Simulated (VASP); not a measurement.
# Rb2YBiAs6 (Fm-3m) in VASP: single point with r2SCAN

Aim: the single point of Rb2YBiAs6 with r2SCAN.

Everything below comes from runs of VASP 6.6.1. Logs are shortened: lines on timing, memory, paths and dates and some standing lists are left out, and cuts for length are marked.

## (1) The cell of the first run

The structure is cubic, space group Fm-3m (No. 225). Conventional cell: a = 9.958 Å, b = 9.958 Å, c = 9.958 Å, α = 90.00°, β = 90.00°, γ = 90.00°. Rb (site symmetry -43m) has 12 As at 3.52 Å and 4 Bi at 4.31 Å and 4 Y at 4.31 Å within 4.6 Å. Bi (site symmetry m-3m) has 6 As at 2.45 Å within 3.2 Å. Y (site symmetry m-3m) has 6 As at 2.53 Å within 3.3 Å. As (site symmetry 4mm) has 1 Bi at 2.45 Å and 1 Y at 2.53 Å within 3.2 Å.

## (2) Single point, r2SCAN

Input file POSCAR:

```
Rb2YBiAs6
1.0
    0.0000000000      4.9789900000      4.9789900000
    4.9789900000      0.0000000000      4.9789900000
    4.9789900000      4.9789900000      0.0000000000
Rb Bi Y As
2 1 1 6
Direct
    0.2500000000      0.2500000000      0.2500000000
    0.7500000000      0.7500000000      0.7500000000
    0.0000000000      0.0000000000      0.0000000000
    0.5000000000      0.5000000000      0.5000000000
    0.7540000000      0.2460000000      0.2460000000
    0.2460000000      0.7540000000      0.2460000000
    0.2460000000      0.7540000000      0.7540000000
    0.7540000000      0.2460000000      0.7540000000
    0.2460000000      0.2460000000      0.7540000000
    0.7540000000      0.7540000000      0.2460000000
```

Input file INCAR.step1:

```
SYSTEM = Rb2YBiAs6
  PREC = Accurate
  ENCUT = 550
  ISMEAR = -1
  SIGMA = 0.1
  LREAL = .False.
  LASPH = .True.
  NELM = 120
  NBANDS = 48
  GGA = PE
  ALGO = Normal
  EDIFF = 1E-5
  LWAVE = .True.
  LCHARG = .False.
  GGA_COMPAT = .False.
```

Input file INCAR.step2:

```
SYSTEM = Rb2YBiAs6
  PREC = Accurate
  ENCUT = 550
  EDIFF = 1E-6
  ISMEAR = -1
  SIGMA = 0.1
  LREAL = .False.
  LASPH = .True.
  NELM = 120
  ALGO = Normal
  ISIF = 2
  LWAVE = .False.
  LCHARG = .False.
  METAGGA = R2SCAN
  LMIXTAU = .True.
  NBANDS = 48
  ISTART = 1
  GGA_COMPAT = .False.
```

Input file KPOINTS:

```
regular mesh
0
Gamma
  6 6 6
  0 0 0
```

Potentials or basis: VASP PAW PBE potentials, release 64 (Rb_sv, Bi_d, Y_sv, As).

Command:

```console
$ cat potpaw_PBE.64/Rb_sv/POTCAR potpaw_PBE.64/Bi_d/POTCAR potpaw_PBE.64/Y_sv/POTCAR potpaw_PBE.64/As/POTCAR > POTCAR
$ cp INCAR.step1 INCAR
$ mpirun -np 1 vasp_std > vasp.out
$ cp INCAR.step2 INCAR
$ mpirun -np 1 vasp_std > vasp.out
```

OUTCAR:

```text
SYSTEM = Rb2YBiAs6
   PREC = Accurate
   ENCUT = 550
   EDIFF = 1E-6
   ISMEAR = -1
   LREAL = .False.
   LASPH = .True.
   NELM = 120
   ISIF = 2
   METAGGA = R2SCAN
   ISTART = 1

 ion  position               nearest neighbor table
   1  0.250  0.250  0.250-   5 3.52   8 3.52  10 3.52   6 3.52   7 3.52  10 3.52   7 3.52   8 3.52
                             9 3.52   5 3.52   6 3.52   9 3.52   3 4.31   4 4.31   3 4.31   3 4.31
   2  0.750  0.750  0.750-   7 3.52   8 3.52  10 3.52   5 3.52   6 3.52  10 3.52   5 3.52   8 3.52
                             9 3.52   6 3.52   7 3.52   9 3.52   3 4.31   4 4.31   4 4.31   3 4.31
   3  0.000  0.000  0.000-   5 2.45   6 2.45   7 2.45   8 2.45   9 2.45  10 2.45   2 4.31   2 4.31
                             1 4.31   2 4.31   2 4.31   1 4.31   1 4.31   1 4.31
   4  0.500  0.500  0.500-   5 2.53   6 2.53   7 2.53   8 2.53   9 2.53  10 2.53   1 4.31   1 4.31
                             1 4.31   2 4.31   1 4.31   2 4.31   2 4.31   2 4.31
   5  0.754  0.246  0.246-   3 2.45   4 2.53   1 3.52   2 3.52   2 3.52   1 3.52
   6  0.246  0.754  0.246-   3 2.45   4 2.53   1 3.52   2 3.52   2 3.52   1 3.52
   7  0.246  0.754  0.754-   3 2.45   4 2.53   2 3.52   2 3.52   1 3.52   1 3.52
   8  0.754  0.246  0.754-   3 2.45   4 2.53   2 3.52   2 3.52   1 3.52   1 3.52
   9  0.246  0.246  0.754-   3 2.45   4 2.53   1 3.52   2 3.52   2 3.52   1 3.52
  10  0.754  0.754  0.246-   3 2.45   4 2.53   2 3.52   2 3.52   1 3.52   1 3.52

  LATTYP: Found a face centered cubic cell.
 ALAT       =     9.9579800000

  Lattice vectors:

 A1 = (   0.0000000000,   4.9789900000,   4.9789900000)
 A2 = (   4.9789900000,   0.0000000000,   4.9789900000)
 A3 = (   4.9789900000,   4.9789900000,   0.0000000000)

Analysis of symmetry for initial positions (statically):
=====================================================================
 Subroutine PRICEL returns:
 Original cell was already a primitive cell.

 Routine SETGRP: Setting up the symmetry group for a
 face centered cubic supercell.

 Subroutine GETGRP returns: Found 48 space group operations
 (whereof 48 operations were pure point group operations)
 out of a pool of 48 trial point group operations.

The static configuration has the point symmetry O_h .

Analysis of symmetry for dynamics (positions and initial velocities):
=====================================================================
 Subroutine PRICEL returns:
 Original cell was already a primitive cell.

 Routine SETGRP: Setting up the symmetry group for a
 face centered cubic supercell.

 Subroutine GETGRP returns: Found 48 space group operations
 (whereof 48 operations were pure point group operations)
 out of a pool of 48 trial point group operations.

The dynamic configuration has the point symmetry O_h .

 Subroutine INISYM returns: Found 48 space group operations
 (whereof 48 operations are pure point group operations),
 and found     1 'primitive' translations

----------------------------------------------------------------------------------------

                                     Primitive cell

  volume of cell :     246.8617

  direct lattice vectors                    reciprocal lattice vectors
     0.000000000  4.978990000  4.978990000    -0.100421973  0.100421973  0.100421973
     4.978990000  0.000000000  4.978990000     0.100421973 -0.100421973  0.100421973
     4.978990000  4.978990000  0.000000000     0.100421973  0.100421973 -0.100421973

  length of vectors
     7.041355185  7.041355185  7.041355185     0.173935960  0.173935960  0.173935960

  position of ions in fractional coordinates (direct lattice)
     0.250000000  0.250000000  0.250000000
     0.750000000  0.750000000  0.750000000
     0.000000000  0.000000000  0.000000000
     0.500000000  0.500000000  0.500000000
     0.754000000  0.246000000  0.246000000
     0.246000000  0.754000000  0.246000000
     0.246000000  0.754000000  0.754000000
     0.754000000  0.246000000  0.754000000
     0.246000000  0.246000000  0.754000000
     0.754000000  0.754000000  0.246000000

  ion indices of the primitive-cell ions
   primitive index   ion index
                 1           1
                 2           2
                 3           3
                 4           4
                 5           5
                 6           6
                 7           7
                 8           8
                 9           9
                10          10

----------------------------------------------------------------------------------------

 KPOINTS: regular mesh

Automatic generation of k-mesh.
 Grid dimensions read from file:
 generate k-points for:    6    6    6

 Generating k-lattice:

  Cartesian coordinates                     Fractional coordinates (reciprocal lattice)
    -0.016736996  0.016736996  0.016736996     0.166666667  0.000000000  0.000000000
     0.016736996 -0.016736996  0.016736996     0.000000000  0.166666667  0.000000000
     0.016736996  0.016736996 -0.016736996     0.000000000  0.000000000  0.166666667

  Length of vectors
     0.028989327  0.028989327  0.028989327

  Shift w.r.t. Gamma in fractional coordinates (k-lattice)
     0.000000000  0.000000000  0.000000000

 Subroutine IBZKPT returns following result:
 ===========================================

 Found     16 irreducible k-points:

 Following reciprocal coordinates:
            Coordinates               Weight
  0.000000  0.000000  0.000000      1.000000
  0.166667  0.000000  0.000000      8.000000
  0.333333  0.000000  0.000000      8.000000
  0.500000  0.000000  0.000000      4.000000
  0.166667  0.166667  0.000000      6.000000
  0.333333  0.166667  0.000000     24.000000
[... 8 lines left out ...]
 -0.333333  0.333333  0.166667     24.000000
 -0.333333  0.500000  0.166667     12.000000
   k-points           NKPTS =     16   k-points in BZ     NKDIM =     16   number of bands    NBANDS=     48
   number of dos      NEDOS =    301   number of ions     NIONS =     10
   total plane-waves  NPLWV = 157464
   dimension x,y,z NGX =    54 NGY =   54 NGZ =   54
   dimension x,y,z NGXF=   108 NGYF=  108 NGZF=  108
   ions per type =               2   1   1   6
   NGX,Y,Z   is equivalent  to a cutoff of  12.75, 12.75, 12.75 a.u.
   NGXF,Y,Z  is equivalent  to a cutoff of  25.50, 25.50, 25.50 a.u.
 SYSTEM =  Rb2YBiAs6
   PREC   = accura    normal or accurate (medium, high low for compatibility)
   ISTART =      1    job   : 0-new  1-cont  2-samecut
   ICHARG =      0    charge: 1-file 2-atom 10-const
   ISPIN  =      1    spin polarized calculation?
   LNONCOLLINEAR =      F non collinear calculations
   LSORBIT =      F    spin-orbit coupling
   LASPH  =      T    aspherical Exc in radial PAW
   ENCUT  =  550.0 eV  40.42 Ry    6.36 a.u.  13.46 13.46 13.46*2*pi/ulx,y,z
   NELM   =    120;   NELMIN=  2; NELMDL=  0     # of ELM steps
   EDIFF  = 0.1E-05   stopping-criterion for ELM
   LREAL  =      F    real-space projection
   EDIFFG = 0.1E-04   stopping-criterion for IOM
   NSW    =      0    number of steps for IOM
   IBRION =     -1    ionic relax: 0-MD 1-quasi-New 2-CG
   NFREE  =      0    steps in history (QN), initial steepest desc. (CG)
   ISIF   =      2    stress and relaxation
   ISYM   =      2    0-nonsym 1-usesym 2-fastsym
   POTIM  = 0.5000    time-step for ionic-motion
   TEBEG  =    0.0;   TEEND  =   0.0 temperature during run
   PSTRESS=    0.0 pullay stress
   NELECT =      74.0000    total number of electrons
   NUPDOWN=      -1.0000    fix difference up-down
   EMIN   =  10.00;   EMAX   =-10.00  energy-range for DOS
   EFERMI =   0.00;   METHOD = LEGACY
   ISMEAR =    -1;   SIGMA  =   0.10  broadening in eV -4-tet -1-fermi 0-gaus
   EFERMI_NEDOS =   21; number of points for ismear=-14 and -15
   IALGO  =     38    algorithm
   IMIX   =      4    mixing-type and parameters
     AMIX     =   0.40;   BMIX     =  1.00
     AMIX_MAG =   1.60;   BMIX_MAG =  1.00
  volume/ion in A,a.u.               =      24.69       166.59
  Fermi-wavevector in a.u.,A,eV,Ry     =   1.095639  2.070458 16.332771  1.200425
  Thomas-Fermi vector in A             =   2.231966
   LORBIT       =      0    0 simple, 1 ext, 2 COOP (PROOUT), +10 PAW based schemes
   METAGGA = R2SCAN    functional components
   LHFCALC =     F    Hartree Fock is set to
   AEXX    =    0.0000 exact exchange contribution
   IVDW    =     0    specifies the selected vdW correction
   LEPSILON=     F    determine dielectric tensor
   LRPA    =     F    only Hartree local field effects (RPA)
 non-spin polarized calculation
  energy-cutoff  :      550.00
  volume of cell :      246.86
 maximum number of plane-waves:      7247
 NGX is ok and might be reduce to    54

 number of electron      74.0000003 magnetization

 Free energy of the ion-electron system (eV)
  ---------------------------------------------------
  ext. energy  EPLUGINS =         0.00000000
  ---------------------------------------------------
  free energy    TOTEN  =      -188.78258543 eV

  energy without entropy =     -188.56533529  energy(sigma->0) =     -188.67396036

 E-fermi :   3.8779     XC(G=0): -10.1505

 val. band max:        3.8777188343   @ k =   0.5000   0.5000   0.0000
 cond. band min:       3.9017532872   @ k =   0.5000   0.3333   0.1667
 fundamental gap:      0.0240344529
 Fermi energy:         3.8779170158

 k-point     1 :       0.0000    0.0000    0.0000
  band No.  band energies     occupation
      1     -38.7679      2.00000
      2     -23.2705      2.00000
      3     -23.2620      2.00000
      4     -20.8080      2.00000
      5     -20.8080      2.00000
      6     -20.5142      2.00000
[... 40 lines left out ...]
     47       8.4020      0.00000
     48       8.4020      0.00000
[... 763 lines left out ...]
     47      10.2784      0.00000
     48      10.3660      0.00000

------------------------ aborting loop because EDIFF is reached ----------------------------------------

  FORCE on cell =-STRESS in cart. coord.  units (eV):
  Direction    XX          YY          ZZ          XY          YZ          ZX
  --------------------------------------------------------------------------------------
  -------------------------------------------------------------------------------------
  Total       31.2001652     31.2001652     31.2001652     -0.0000000      0.0000000      0.0000000
  in kB      202.4947270    202.4947270    202.4947270     -0.0000000      0.0000000      0.0000000
  external PRESSURE =     202.4947270 kB  Pullay stress =       0.0000000 kB

 VOLUME and BASIS-vectors are now :
 -----------------------------------------------------------------------------
  energy-cutoff  :      550.00
  volume of cell :      246.86
      direct lattice vectors                 reciprocal lattice vectors
     0.000000000  4.978990000  4.978990000    -0.100421973  0.100421973  0.100421973
     4.978990000  0.000000000  4.978990000     0.100421973 -0.100421973  0.100421973
     4.978990000  4.978990000  0.000000000     0.100421973  0.100421973 -0.100421973

 POSITION                                       TOTAL-FORCE (eV/Angst)
 -----------------------------------------------------------------------------------
      2.48949      2.48949      2.48949         0.000000      0.000000     -0.000000
      7.46848      7.46848      7.46848         0.000000      0.000000     -0.000000
      0.00000      0.00000      0.00000         0.000000      0.000000     -0.000000
      4.97899      4.97899      4.97899         0.000000      0.000000     -0.000000
      2.44966      4.97899      4.97899         1.738152      0.000000     -0.000000
      4.97899      2.44966      4.97899         0.000000      1.738152     -0.000000
      7.50832      4.97899      4.97899        -1.738152      0.000000     -0.000000
      4.97899      7.50832      4.97899         0.000000     -1.738152     -0.000000
      4.97899      4.97899      2.44966         0.000000      0.000000      1.738152
      4.97899      4.97899      7.50832         0.000000      0.000000     -1.738152
 -----------------------------------------------------------------------------------
    total drift:                                0.000000     -0.000000     -0.000000

  FREE ENERGIE OF THE ION-ELECTRON SYSTEM (eV)
  ---------------------------------------------------
  free  energy   TOTEN  =      -188.7825854304 eV

  energy  without entropy=     -188.5653352852  energy(sigma->0) =     -188.67396036
```

Run time: 19 min. Hardware: 1 thread of Intel Xeon 8259CL, shared host; peak memory 0.58 GiB.

What came out:

| Property | Result |
| --- | --- |
| Free energy | -188.7826 eV |
| Pressure | 20.2 GPa |
| Largest force | 1.738 eV/Å |
| Band gap on the k mesh | zero (bands 37 and 38 overlap by 1.67 eV) |

Forces in eV/Å, atoms in the order of the input:
```
Rb   0.000  0.000  0.000
Rb   0.000  0.000  0.000
Bi   0.000  0.000  0.000
Y    0.000  0.000  0.000
As   1.738  0.000  0.000
As   0.000  1.738  0.000
As  -1.738  0.000  0.000
As   0.000 -1.738  0.000
As   0.000  0.000  1.738
As   0.000  0.000 -1.738
```

Caveat: the cell stands under pressure; the PAW data sets were made with another functional, which shifts forces and pressure a little; spin-orbit coupling is left out, which moves the levels of the heavy elements.

The gap in the log of VASP goes by the Fermi energy; the results here count the filled bands.